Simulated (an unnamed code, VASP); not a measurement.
# W: VASP beside the unnamed code

```
W
1.0
    -1.56799    1.56799    1.56799
     1.56799   -1.56799    1.56799
     1.56799    1.56799   -1.56799
W
1
Cartesian
  0.0000 0.0000 0.0000
```

Alike in both runs: functional LDA; k mesh 18 × 18 × 18; occupations fermi-dirac, width 0.15 eV; no spin polarisation.

The unnamed code relaxed the structure, and its values are those at the end. VASP's run is a single point on that final structure, the one shown.

|  | VASP | unnamed code |
| --- | --- | --- |
| version | VASP 6.6.1 | unnamed code |
| potentials or method | VASP PAW LDA potentials, release 64 (W_sv), cutoff 520 eV | scalar-relativistic, plane waves, PAW |
| valence electrons in the cell | 14 | 14 |

VASP gave:

* gap on the k mesh at the Fermi level (eV): none
* pressure (GPa): 1.9

Problem. What did the unnamed code give for the same quantities?

Solution. gap on the k mesh at the Fermi level (eV): none; pressure (GPa): 0.0.

LDA's correlation is that of Perdew and Zunger in VASP and of Perdew and Wang (1992) in the unnamed code. A gap of «none» marks a metal or a gap that the smearing closes.

Neither program's run includes spin-orbit coupling.

Run times:

|  | VASP | unnamed code |
| --- | --- | --- |
| wall time | not given | 2.7 s |
| run on | 1 core | 4 threads |
| processor | AMD EPYC 9R45 (Zen 5) | Arm Neoverse V1 |
| launch command | `mpirun -np 1 vasp_std > vasp.out` | `dft run input.yaml --threads 4 --pin off --max-ram 10240MiB --backend cpu --events-out ev --progress --plain --runs-dir out` |

Each time is that of a single run on a host shared with other jobs, which can slow it. The unnamed code's time covers its whole relaxation, of 4 steps. The unnamed code was a development build. These times show the scale of the cost.
